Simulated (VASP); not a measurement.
# AlN (P6_3mc) in VASP: single point with PBE

Aim: the single point of AlN with PBE.

Everything below comes from runs of VASP 6.6.1. Logs are shortened: lines on timing, memory, paths and dates and some standing lists are left out, and cuts for length are marked.

## (1) The cell of the first run

The structure is hexagonal, space group P6_3mc (No. 186). The conventional cell has a = 3.130 Å, b = 3.130 Å, c = 5.017 Å, α = 90.00°, β = 90.00°, γ = 120.00°. Al (site symmetry 3m) has 4 N at 1.90 to 1.91 Å within 2.5 Å. N (site symmetry 3m) has 4 Al at 1.90 to 1.91 Å within 2.5 Å.

## (2) Single point, PBE

INCAR reads:

```
SYSTEM = AlN
  ALGO = Normal
  EDIFF = 1E-6
  ENCUT = 600
  GGA = PE
  GGA_COMPAT = .FALSE.
  ISIF = 2
  ISMEAR = 0
  LASPH = .TRUE.
  LCHARG = .FALSE.
  LREAL = Auto
  LWAVE = .FALSE.
  NBANDS = 86
  NELM = 120
  PREC = Accurate
  SIGMA = 0.01
```

KPOINTS reads:

```
k-points
0
G
  1 1 1
  0 0 0
```

POSCAR reads:

```
AlN
1.0
    6.2595139128      0.0000000578      0.0000000000
   -3.1297570064      5.4208980350      0.0000000000
    0.0000000000      0.0000000000     10.0348065929
Al N
16 16
Direct
    0.3333333334      0.1666666666      0.2496176869
    0.1666666666      0.3333333334      0.4996176869
    0.3333333334      0.1666666666      0.7496176869
    0.1666666666      0.3333333334      0.9996176869
    0.3333333334      0.6666666666      0.2496176869
    0.1666666666      0.8333333333      0.4996176869
    0.3333333334      0.6666666666      0.7496176869
    0.1666666666      0.8333333333      0.9996176869
    0.8333333333      0.1666666666      0.2496176869
    0.6666666666      0.3333333334      0.4996176869
    0.8333333333      0.1666666666      0.7496176869
    0.6666666666      0.3333333334      0.9996176869
    0.8333333333      0.6666666666      0.2496176869
    0.6666666666      0.8333333333      0.4996176869
    0.8333333333      0.6666666666      0.7496176869
    0.6666666666      0.8333333333      0.9996176869
    0.3333333334      0.1666666666      0.4403823131
    0.1666666666      0.3333333334      0.1903823131
    0.3333333334      0.1666666666      0.9403823131
    0.1666666666      0.3333333334      0.6903823131
    0.3333333334      0.6666666666      0.4403823131
    0.1666666666      0.8333333333      0.1903823131
    0.3333333334      0.6666666666      0.9403823131
    0.1666666666      0.8333333333      0.6903823131
    0.8333333333      0.1666666666      0.4403823131
    0.6666666666      0.3333333334      0.1903823131
    0.8333333333      0.1666666666      0.9403823131
    0.6666666666      0.3333333334      0.6903823131
    0.8333333333      0.6666666666      0.4403823131
    0.6666666666      0.8333333333      0.1903823131
    0.8333333333      0.6666666666      0.9403823131
    0.6666666666      0.8333333333      0.6903823131
```

Potentials or basis: VASP PAW PBE potentials, release 64 (Al, N).

Started as:

```sh
cat potpaw_PBE.64/Al/POTCAR potpaw_PBE.64/N/POTCAR > POTCAR
mpirun -np 1 vasp_gam > vasp.out
```

OUTCAR:

```text
SYSTEM = AlN
   EDIFF = 1E-6
   ENCUT = 600
   GGA = PE
   ISIF = 2
   ISMEAR = 0
   LASPH = .TRUE.
   LREAL = Auto
   NELM = 120
   PREC = Accurate

 ion  position               nearest neighbor table
   1  0.333  0.167  0.250-  26 1.90  22 1.90  18 1.90  17 1.91  10 3.09  12 3.09   6 3.09   8 3.09
                             2 3.09   4 3.09   9 3.13  13 3.13   5 3.13   5 3.13  13 3.13   9 3.13
   2  0.167  0.333  0.500-  21 1.90  25 1.90  17 1.90  20 1.91   5 3.09   7 3.09   9 3.09  11 3.09
                             1 3.09   3 3.09   6 3.13  14 3.13  10 3.13  10 3.13  14 3.13   6 3.13
   3  0.333  0.167  0.750-  28 1.90  24 1.90  20 1.90  19 1.91  10 3.09  12 3.09   6 3.09   8 3.09
                             2 3.09   4 3.09  11 3.13  15 3.13   7 3.13   7 3.13  15 3.13  11 3.13
   4  0.167  0.333  1.000-  23 1.90  27 1.90  19 1.90  18 1.91   5 3.09   7 3.09   9 3.09  11 3.09
                             1 3.09   3 3.09   8 3.13  16 3.13  12 3.13  12 3.13  16 3.13   8 3.13
   5  0.333  0.667  0.250-  30 1.90  18 1.90  22 1.90  21 1.91  14 3.09  16 3.09   2 3.09   4 3.09
                             6 3.09   8 3.09  13 3.13   9 3.13   1 3.13   1 3.13   9 3.13  13 3.13
   6  0.167  0.833  0.500-  29 1.90  17 1.90  21 1.90  24 1.91  13 3.09  15 3.09   1 3.09   3 3.09
                             5 3.09   7 3.09   2 3.13  10 3.13  14 3.13  14 3.13  10 3.13   2 3.13
   7  0.333  0.667  0.750-  32 1.90  20 1.90  24 1.90  23 1.91  14 3.09  16 3.09   2 3.09   4 3.09
                             6 3.09   8 3.09  15 3.13  11 3.13   3 3.13   3 3.13  11 3.13  15 3.13
   8  0.167  0.833  1.000-  31 1.90  19 1.90  23 1.90  22 1.91  13 3.09  15 3.09   1 3.09   3 3.09
                             5 3.09   7 3.09   4 3.13  12 3.13  16 3.13  16 3.13  12 3.13   4 3.13
   9  0.833  0.167  0.250-  18 1.90  30 1.90  26 1.90  25 1.91   2 3.09   4 3.09  14 3.09  16 3.09
                            10 3.09  12 3.09   1 3.13   5 3.13  13 3.13  13 3.13   5 3.13   1 3.13
  10  0.667  0.333  0.500-  17 1.90  29 1.90  25 1.90  28 1.91   1 3.09   3 3.09  13 3.09  15 3.09
                             9 3.09  11 3.09  14 3.13   6 3.13   2 3.13   2 3.13   6 3.13  14 3.13
  11  0.833  0.167  0.750-  20 1.90  32 1.90  28 1.90  27 1.91   2 3.09   4 3.09  14 3.09  16 3.09
                            10 3.09  12 3.09   3 3.13   7 3.13  15 3.13  15 3.13   7 3.13   3 3.13
  12  0.667  0.333  1.000-  19 1.90  31 1.90  27 1.90  26 1.91   1 3.09   3 3.09  13 3.09  15 3.09
                             9 3.09  11 3.09  16 3.13   8 3.13   4 3.13   4 3.13   8 3.13  16 3.13
  13  0.833  0.667  0.250-  26 1.90  22 1.90  30 1.90  29 1.91  10 3.09  12 3.09   6 3.09   8 3.09
                            14 3.09  16 3.09   5 3.13   1 3.13   9 3.13   9 3.13   1 3.13   5 3.13
  14  0.667  0.833  0.500-  21 1.90  25 1.90  29 1.90  32 1.91   5 3.09   7 3.09   9 3.09  11 3.09
                            13 3.09  15 3.09  10 3.13   2 3.13   6 3.13   6 3.13   2 3.13  10 3.13
  15  0.833  0.667  0.750-  28 1.90  24 1.90  32 1.90  31 1.91  10 3.09  12 3.09   6 3.09   8 3.09
                            14 3.09  16 3.09   7 3.13   3 3.13  11 3.13  11 3.13   3 3.13   7 3.13
  16  0.667  0.833  1.000-  23 1.90  27 1.90  31 1.90  30 1.91   5 3.09   7 3.09   9 3.09  11 3.09
                            13 3.09  15 3.09  12 3.13   4 3.13   8 3.13   8 3.13   4 3.13  12 3.13
  17  0.333  0.167  0.440-  10 1.90   6 1.90   2 1.90   1 1.91
  18  0.167  0.333  0.190-   5 1.90   9 1.90   1 1.90   4 1.91
  19  0.333  0.167  0.940-  12 1.90   8 1.90   4 1.90   3 1.91
  20  0.167  0.333  0.690-   7 1.90  11 1.90   3 1.90   2 1.91
  21  0.333  0.667  0.440-  14 1.90   2 1.90   6 1.90   5 1.91
  22  0.167  0.833  0.190-  13 1.90   1 1.90   5 1.90   8 1.91
[... 8 lines left out ...]
  31  0.833  0.667  0.940-  12 1.90   8 1.90  16 1.90  15 1.91
  32  0.667  0.833  0.690-   7 1.90  11 1.90  15 1.90  14 1.91

  LATTYP: Found a hexagonal cell.
 ALAT       =     6.2595139128
 C/A-ratio  =     1.6031287306

  Lattice vectors:

 A1 = (   6.2595139128,   0.0000000578,   0.0000000000)
 A2 = (  -3.1297570064,   5.4208980350,   0.0000000000)
 A3 = (   0.0000000000,   0.0000000000,  10.0348065929)

Analysis of symmetry for initial positions (statically):
=====================================================================
 Subroutine PRICEL returns following result:

  LATTYP: Found a hexagonal cell.
 ALAT       =     3.1297569564
 C/A-ratio  =     1.6031287306

  Lattice vectors:

 A1 = (   3.1297569564,   0.0000000289,   0.0000000000)
 A2 = (  -1.5648785035,   2.7104490180,   0.0000000000)
 A3 = (   0.0000000000,   0.0000000000,   5.0174032965)

   8 primitive cells build up your supercell.

 Routine SETGRP: Setting up the symmetry group for a
 hexagonal supercell.

 Subroutine GETGRP returns: Found 12 space group operations
 (whereof  6 operations were pure point group operations)
 out of a pool of 24 trial point group operations.

The static configuration has the point symmetry C_3v.
 The point group associated with its full space group is C_6v.

Analysis of symmetry for dynamics (positions and initial velocities):
=====================================================================
 Subroutine PRICEL returns following result:

  LATTYP: Found a hexagonal cell.
 ALAT       =     3.1297569564
 C/A-ratio  =     1.6031287306

  Lattice vectors:

 A1 = (   3.1297569564,   0.0000000289,   0.0000000000)
 A2 = (  -1.5648785035,   2.7104490180,   0.0000000000)
 A3 = (   0.0000000000,   0.0000000000,   5.0174032965)

   8 primitive cells build up your supercell.

 Routine SETGRP: Setting up the symmetry group for a
 hexagonal supercell.

 Subroutine GETGRP returns: Found 12 space group operations
 (whereof  6 operations were pure point group operations)
 out of a pool of 24 trial point group operations.

The dynamic configuration has the point symmetry C_3v.
 The point group associated with its full space group is C_6v.

 Subroutine INISYM returns: Found 12 space group operations
 (whereof  6 operations are pure point group operations),
 and found     8 'primitive' translations

----------------------------------------------------------------------------------------

                                     Primitive cell

  volume of cell :      42.5629

  direct lattice vectors                    reciprocal lattice vectors
     3.129756956  0.000000029  0.000000000     0.319513626  0.184471282  0.000000000
    -1.564878504  2.710449018  0.000000000    -0.000000003  0.368942558  0.000000000
     0.000000000  0.000000000  5.017403296     0.000000000  0.000000000  0.199306283

  length of vectors
     3.129756956  3.129756957  5.017403296     0.368942558  0.368942558  0.199306283

  position of ions in fractional coordinates (direct lattice)
     0.666666667  0.333333333  0.499235374
     0.333333333  0.666666667  0.999235374
     0.666666667  0.333333333  0.880764626
     0.333333333  0.666666667  0.380764626

  ion indices of the primitive-cell ions
   primitive index   ion index
                 1           1
                 2           2
                 3          17
                 4          18

----------------------------------------------------------------------------------------

 KPOINTS: k-points

Automatic generation of k-mesh.
 Grid dimensions read from file:
 generate k-points for:    1    1    1

 Generating k-lattice:

  Cartesian coordinates                     Fractional coordinates (reciprocal lattice)
     0.159756813  0.092235641  0.000000000     1.000000000 -0.000000000  0.000000000
    -0.000000002  0.184471279  0.000000000     0.000000000  1.000000000  0.000000000
     0.000000000  0.000000000  0.099653141     0.000000000  0.000000000  1.000000000

  Length of vectors
     0.184471279  0.184471279  0.099653141

  Shift w.r.t. Gamma in fractional coordinates (k-lattice)
     0.000000000  0.000000000  0.000000000

 Subroutine IBZKPT returns following result:
 ===========================================

 Found      1 irreducible k-points:

 Following reciprocal coordinates:
            Coordinates               Weight
  0.000000  0.000000  0.000000      1.000000
   k-points           NKPTS =      1   k-points in BZ     NKDIM =      1   number of bands    NBANDS=     86
   number of dos      NEDOS =    301   number of ions     NIONS =     32
   total plane-waves  NPLWV = 200000
   dimension x,y,z NGX =    50 NGY =   50 NGZ =   80
   dimension x,y,z NGXF=   100 NGYF=  100 NGZF=  160
   ions per type =              16  16
   NGX,Y,Z   is equivalent  to a cutoff of  13.28, 13.28, 13.25 a.u.
   NGXF,Y,Z  is equivalent  to a cutoff of  26.56, 26.56, 26.51 a.u.
 SYSTEM =  AlN
   PREC   = accura    normal or accurate (medium, high low for compatibility)
   ISTART =      0    job   : 0-new  1-cont  2-samecut
   ICHARG =      2    charge: 1-file 2-atom 10-const
   ISPIN  =      1    spin polarized calculation?
   LNONCOLLINEAR =      F non collinear calculations
   LSORBIT =      F    spin-orbit coupling
   LASPH  =      T    aspherical Exc in radial PAW
   ENCUT  =  600.0 eV  44.10 Ry    6.64 a.u.  12.50 12.50 20.04*2*pi/ulx,y,z
   NELM   =    120;   NELMIN=  2; NELMDL= -5     # of ELM steps
   EDIFF  = 0.1E-05   stopping-criterion for ELM
   LREAL  =      T    real-space projection
   EDIFFG = 0.1E-04   stopping-criterion for IOM
   NSW    =      0    number of steps for IOM
   IBRION =     -1    ionic relax: 0-MD 1-quasi-New 2-CG
   NFREE  =      0    steps in history (QN), initial steepest desc. (CG)
   ISIF   =      2    stress and relaxation
   ISYM   =      2    0-nonsym 1-usesym 2-fastsym
   POTIM  = 0.5000    time-step for ionic-motion
   TEBEG  =    0.0;   TEEND  =   0.0 temperature during run
   PSTRESS=    0.0 pullay stress
   NELECT =     128.0000    total number of electrons
   NUPDOWN=      -1.0000    fix difference up-down
   EMIN   =  10.00;   EMAX   =-10.00  energy-range for DOS
   EFERMI =   0.00;   METHOD = LEGACY
   ISMEAR =     0;   SIGMA  =   0.01  broadening in eV -4-tet -1-fermi 0-gaus
   EFERMI_NEDOS =   21; number of points for ismear=-14 and -15
   IALGO  =     38    algorithm
   IMIX   =      4    mixing-type and parameters
     AMIX     =   0.40;   BMIX     =  1.00
     AMIX_MAG =   1.60;   BMIX_MAG =  1.00
  volume/ion in A,a.u.               =      10.64        71.81
  Fermi-wavevector in a.u.,A,eV,Ry     =   1.181511  2.232733 18.993310  1.395969
  Thomas-Fermi vector in A             =   2.317783
   LORBIT       =      0    0 simple, 1 ext, 2 COOP (PROOUT), +10 PAW based schemes
   GGA     = PE    functional components
   LHFCALC =     F    Hartree Fock is set to
   AEXX    =    0.0000 exact exchange contribution
   IVDW    =     0    specifies the selected vdW correction
   LEPSILON=     F    determine dielectric tensor
   LRPA    =     F    only Hartree local field effects (RPA)
 non-spin polarized calculation
 Gauss-broadening in eV      SIGMA  =   0.01
  energy-cutoff  :      600.00
  volume of cell :      340.50
 maximum number of plane-waves:      5685
 NGX is ok and might be reduce to    50

 number of electron     127.9999983 magnetization

 Free energy of the ion-electron system (eV)
  ---------------------------------------------------
  ext. energy  EPLUGINS =         0.00000000
  ---------------------------------------------------
  free energy    TOTEN  =      -228.40822794 eV

  energy without entropy =     -228.40822794  energy(sigma->0) =     -228.40822794

 E-fermi :   6.2295     XC(G=0): -10.7737

 val. band max:        6.1829501729   @ k =   0.0000   0.0000   0.0000
 cond. band min:      10.1602730076   @ k =   0.0000   0.0000   0.0000
 fundamental gap:      3.9773228347
 Fermi energy:         6.2295179688

 k-point     1 :       0.0000    0.0000    0.0000
  band No.  band energies     occupation
      1      -8.9323      2.00000
      2      -8.0535      2.00000
      3      -8.0535      2.00000
      4      -6.9806      2.00000
      5      -6.9806      2.00000
      6      -6.9806      2.00000
[... 68 lines left out ...]
     75      11.8089      0.00000
     76      11.8089      0.00000
 [bands above 76 left out]

------------------------ aborting loop because EDIFF is reached ----------------------------------------

  FORCE on cell =-STRESS in cart. coord.  units (eV):
  Direction    XX          YY          ZZ          XY          YZ          ZX
  --------------------------------------------------------------------------------------
  -------------------------------------------------------------------------------------
  Total        9.9062618      9.9062618    -16.1363929      0.0000000     -0.0000000      0.0000000
  in kB       46.6121921     46.6121921    -75.9269903      0.0000000     -0.0000000      0.0000000
  external PRESSURE =       5.7657980 kB  Pullay stress =       0.0000000 kB

 VOLUME and BASIS-vectors are now :
 -----------------------------------------------------------------------------
  energy-cutoff  :      600.00
  volume of cell :      340.50
      direct lattice vectors                 reciprocal lattice vectors
     6.259513913  0.000000058  0.000000000     0.159756813  0.092235641  0.000000000
    -3.129757006  5.420898035  0.000000000    -0.000000002  0.184471279  0.000000000
     0.000000000  0.000000000 10.034806593     0.000000000  0.000000000  0.099653141

 POSITION                                       TOTAL-FORCE (eV/Angst)
 -----------------------------------------------------------------------------------
      1.56488      0.90348      2.50487        -0.000000      0.000000     -0.335583
     -0.00000      1.80697      5.01357        -0.000000     -0.000000     -0.335583
      1.56488      0.90348      7.52227         0.000000     -0.000000     -0.335583
     -0.00000      1.80697     10.03097        -0.000000     -0.000000     -0.335583
     -0.00000      3.61393      2.50487        -0.000000      0.000000     -0.335583
     -1.56488      4.51742      5.01357        -0.000000     -0.000000     -0.335583
[... 24 lines left out ...]
      3.12976      3.61393      9.43655         0.000000      0.000000      0.335583
      1.56488      4.51742      6.92785         0.000000     -0.000000      0.335583
 -----------------------------------------------------------------------------------
    total drift:                                0.000001      0.000003      0.050462

  FREE ENERGIE OF THE ION-ELECTRON SYSTEM (eV)
  ---------------------------------------------------
  free  energy   TOTEN  =      -228.4082279435 eV

  energy  without entropy=     -228.4082279435  energy(sigma->0) =     -228.40822794
```

Wall time 65 s (1 thread of Intel Xeon 8481C, shared host); peak memory 0.42 GiB.

Results:

```
Free energy            : -228.4082 eV
Pressure               : 0.6 GPa
Largest force          : 0.336 eV/Å
Band gap on the k mesh : 3.98 eV
```

Forces in eV/Å, atoms in the order of the input:
```
Al   0.000  0.000 -0.336
Al   0.000  0.000 -0.336
Al   0.000  0.000 -0.336
Al   0.000  0.000 -0.336
Al   0.000  0.000 -0.336
Al   0.000  0.000 -0.336
Al   0.000  0.000 -0.336
Al   0.000  0.000 -0.336
Al   0.000  0.000 -0.336
Al   0.000  0.000 -0.336
Al   0.000  0.000 -0.336
Al   0.000  0.000 -0.336
Al   0.000  0.000 -0.336
Al   0.000  0.000 -0.336
Al   0.000  0.000 -0.336
Al   0.000  0.000 -0.336
N    0.000  0.000  0.336
N    0.000  0.000  0.336
N    0.000  0.000  0.336
N    0.000  0.000  0.336
N    0.000  0.000  0.336
N    0.000  0.000  0.336
N    0.000  0.000  0.336
N    0.000  0.000  0.336
N    0.000  0.000  0.336
N    0.000  0.000  0.336
N    0.000  0.000  0.336
N    0.000  0.000  0.336
N    0.000  0.000  0.336
N    0.000  0.000  0.336
N    0.000  0.000  0.336
N    0.000  0.000  0.336
```

Caveat: the k points lie up to 1.16 Å⁻¹ apart.
